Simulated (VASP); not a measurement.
# Ca3Sn2N: relaxation of cell and atoms with PBE

Crystal: Ca3Sn2N.

```
CELL_PARAMETERS angstrom
6.55351 0.00000 0.00000
-3.27675 5.67550 0.00000
0.00000 0.00000 3.59756
ATOMIC_POSITIONS crystal
Ca 0.50000 0.00000 0.50000
Ca 0.50000 0.50000 0.50000
Ca 0.00000 0.50000 0.50000
Sn 0.33333 0.66667 0.00000
Sn 0.66667 0.33333 0.00000
N 0.00000 0.00000 0.00000
```

The cell was generated, and may not be a known phase.

| Item | Value |
| --- | --- |
| Program | VASP 6.6.1 |
| Task | relaxation of cell and atoms |
| Functional | PBE |
| Potentials or basis | VASP PAW PBE potentials, release 64 (Ca_sv, Sn_d, N_h) |
| Cutoff | 1330 eV |
| k mesh | 3 × 3 × 6 |
| Occupations | gaussian, width 0.1 eV |
| Spin | no spin polarisation |
| Dipole correction | no |
| Further INCAR settings | ALGO = Normal; EDIFF = 1e-07; IBRION = 2; EDIFFG = -0.04; NSW = 90; ISIF = 3 |

| Item | Value |
| --- | --- |
| Relaxed volume | 33.61 Å³/atom |
| Relaxed cell | a = 6.908 Å, b = 6.908 Å, c = 4.880 Å, α = 90.00°, β = 90.00°, γ = 120.00° |
| Space group after relaxing (to 0.1 Å) | P6/mmm (No. 191) |
| Energy gained by relaxing | 1215.0 meV/atom |
| Ionic steps | 13 |
| Pressure after relaxing | 0.0 GPa |
| Band gap on the k mesh | zero (an odd number of electrons rules out a gap without spin polarisation) |

Step by step:
| step | energy change (eV) | largest force (eV/Å) | pressure (GPa) | volume (Å³) |
| --- | --- | --- | --- | --- |
| 1 | 0.0000 | 0.0000 | 35.30 | 133.81 |
| 2 | -6.8161 | 0.0000 | -2.68 | 251.98 |
| 3 | -7.0898 | 0.0000 | 0.39 | 217.11 |
| 4 | -7.0997 | 0.0000 | -0.39 | 223.52 |
| 5 | -7.1002 | 0.0000 | -0.15 | 221.43 |
| 6 | -7.1348 | 0.0000 | -0.22 | 219.73 |
| 7 | -7.2347 | 0.0000 | -0.39 | 214.35 |
| 8 | -7.2585 | 0.0000 | -0.78 | 202.39 |
| 9 | -7.2734 | 0.0000 | -0.76 | 206.25 |
| 10 | -7.2710 | 0.0000 | -0.58 | 210.39 |
| 11 | -7.2772 | 0.0000 | -0.67 | 208.42 |
| 12 | -7.2844 | 0.0000 | 0.47 | 197.38 |
| 13 | -7.2899 | 0.0000 | -0.01 | 201.65 |

Final structure:
```
Ca Sn N
1.0
     6.90772    0.00000    0.00000
    -3.45386    5.98226    0.00000
     0.00000    0.00000    4.87985
Ca Sn N
3 2 1
Direct
  0.50000 0.00000 0.50000
  0.50000 0.50000 0.50000
  0.00000 0.50000 0.50000
  0.33333 0.66667 0.00000
  0.66667 0.33333 0.00000
  0.00000 0.00000 0.00000
```

Levels at points of the mesh, in eV from the Fermi level:
| k point | band 29 | band 30 | band 31 | band 32 | band 33 | band 34 |
| --- | --- | --- | --- | --- | --- | --- |
| (0.00, 0.00, 0.00) | -0.91 | -0.91 | -0.57 | -0.26 | 0.27 | 0.75 |
| (0.00, 0.00, 0.50) | -1.02 | -0.91 | -0.91 | -0.63 | 0.82 | 0.82 |

It took 100 min on 1 thread of AMD EPYC 7R43 64-Core Processor (Zen 3), with other jobs on the host, peak memory 0.84 GiB.

Caveat: the k points lie up to 0.35 Å⁻¹ apart in the final cell, too coarse for converged energies and pressures of a metal; the volume moved by over 15 % at a fixed basis, so the end points are rough; spin-orbit coupling is left out, which moves the levels of the heavy elements.
